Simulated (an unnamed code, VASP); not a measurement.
**HC19O in VASP and in the unnamed code**

INCAR

```
SYSTEM = HC19O
PREC = Accurate
ENCUT = 520
EDIFF = 1E-6
ISMEAR = 0
SIGMA = 0.02
LREAL = Auto
LASPH = .TRUE.
NELM = 150
ALGO = Normal
ISIF = 2
LWAVE = .FALSE.
LCHARG = .FALSE.
ISPIN = 2
MAGMOM = 0 0 0 0 0 0 0 0 0 0 0 0 0 0 0 0 0 0 1 0 0
LORBIT = 11
GGA = PE
IBRION = 2
NSW = 80
EDIFFG = -0.03
```

Contents of KPOINTS:

```
Automatic mesh
0
G
  2 2 1
  0 0 0
```

The input POSCAR:

```
HC19O
1.0
    7.3980000000      0.0000000000      0.0000000000
   -3.6990000000      6.4068560000      0.0000000000
    0.0000000000      0.0000000000     13.0000000000
C H O
19 1 1
Direct
    0.0000000000      0.0000000000      0.0769231000
    0.2222222000      0.1111111000      0.0769231000
    0.0000000000      0.3333333000      0.0769231000
    0.2222222000      0.4444444000      0.0769231000
    0.0000000000      0.6666667000      0.0769231000
    0.2222222000      0.7777778000      0.0769231000
    0.3333333000      0.0000000000      0.0769231000
    0.5555556000      0.1111111000      0.0769231000
    0.3333333000      0.3333333000      0.0769231000
    0.5555556000      0.4444444000      0.0769231000
    0.3333333000      0.6666667000      0.0769231000
    0.5555556000      0.7777778000      0.0769231000
    0.6666667000      0.0000000000      0.0769231000
    0.8888889000      0.1111111000      0.0769231000
    0.6666667000      0.3333333000      0.0769231000
    0.8888889000      0.4444444000      0.0769231000
    0.6666667000      0.6666667000      0.0769231000
    0.8888889000      0.7777778000      0.0769231000
    0.0438225000      0.4132323000      0.1892308000
    0.0881614000      0.5579394000      0.2315385000
    0.0088180000      0.2989899000      0.2623077000
```

Input for the unnamed code:

```yaml
crystal:
  lattice:
    - [7.398, 0.0, 0.0]
    - [-3.699, 6.406856, 0.0]
    - [0.0, 0.0, 13.0]
  atoms:
    - { symbol: C, position: [0.0, 0.0, 0.0769231] }
    - { symbol: C, position: [0.2222222, 0.1111111, 0.0769231] }
    - { symbol: C, position: [0.0, 0.3333333, 0.0769231] }
    - { symbol: C, position: [0.2222222, 0.4444444, 0.0769231] }
    - { symbol: C, position: [0.0, 0.6666667, 0.0769231] }
    - { symbol: C, position: [0.2222222, 0.7777778, 0.0769231] }
    - { symbol: C, position: [0.3333333, 0.0, 0.0769231] }
    - { symbol: C, position: [0.5555556, 0.1111111, 0.0769231] }
    - { symbol: C, position: [0.3333333, 0.3333333, 0.0769231] }
    - { symbol: C, position: [0.5555556, 0.4444444, 0.0769231] }
    - { symbol: C, position: [0.3333333, 0.6666667, 0.0769231] }
    - { symbol: C, position: [0.5555556, 0.7777778, 0.0769231] }
    - { symbol: C, position: [0.6666667, 0.0, 0.0769231] }
    - { symbol: C, position: [0.8888889, 0.1111111, 0.0769231] }
    - { symbol: C, position: [0.6666667, 0.3333333, 0.0769231] }
    - { symbol: C, position: [0.8888889, 0.4444444, 0.0769231] }
    - { symbol: C, position: [0.6666667, 0.6666667, 0.0769231] }
    - { symbol: C, position: [0.8888889, 0.7777778, 0.0769231] }
    - { symbol: C, position: [0.0438225, 0.4132323, 0.1892308], spin: 1.0 }
    - { symbol: H, position: [0.0881614, 0.5579394, 0.2315385] }
    - { symbol: O, position: [0.008818, 0.2989899, 0.2623077] }
magnetization:
  spin_polarized: true
basis:
  ecutwfc: 420.0
kpoints:
  mp_grid: { grid: [2, 2, 1] }
hamiltonian:
  xc: pbe
scf:
  occupations: { method: gaussian, width: 0.02 }
  lower_state_search: "off"
relax:
  f_tol: 0.03
  max_steps: 60
  adjacent_minimum: "off"
```

Alike in both runs: task relaxation of the atoms; functional PBE; k mesh 2 × 2 × 1; occupations gaussian, width 0.02 eV; collinear spin.

```csv
,VASP,unnamed code
version,VASP 6.6.1,unnamed code
potentials or method,"VASP PAW PBE potentials, release 64 (C, H, O)","scalar-relativistic, plane waves, PAW"
plane-wave cutoff (eV),520,420
valence electrons in the cell,83,83
```

|  | VASP | unnamed code | unnamed code less VASP |
| --- | --- | --- | --- |
| net moment per atom (μB) | 0.00 | 0.00 | 0.000 |

The unnamed code's warnings: filled band counts differ across k points, seeded moment not kept.

The k mesh is coarse, so the values compare programs but aren't converged. Noted on VASP's run: the standard files for N, O and F lose accuracy on very short bonds.

How long it took:

- unnamed code: 70 s of wall time on 2 threads of an Intel Xeon 6975P-C (Granite Rapids), started by `dft run input.yaml --threads 2 --pin off --max-ram 5120MiB --backend cpu --events-out ev --progress --plain --runs-dir out`.

Each run was timed once on a host shared with other jobs, which can slow it. The unnamed code's time covers its whole relaxation, of 9 steps. The unnamed code was a development build. These times show the scale of the cost.
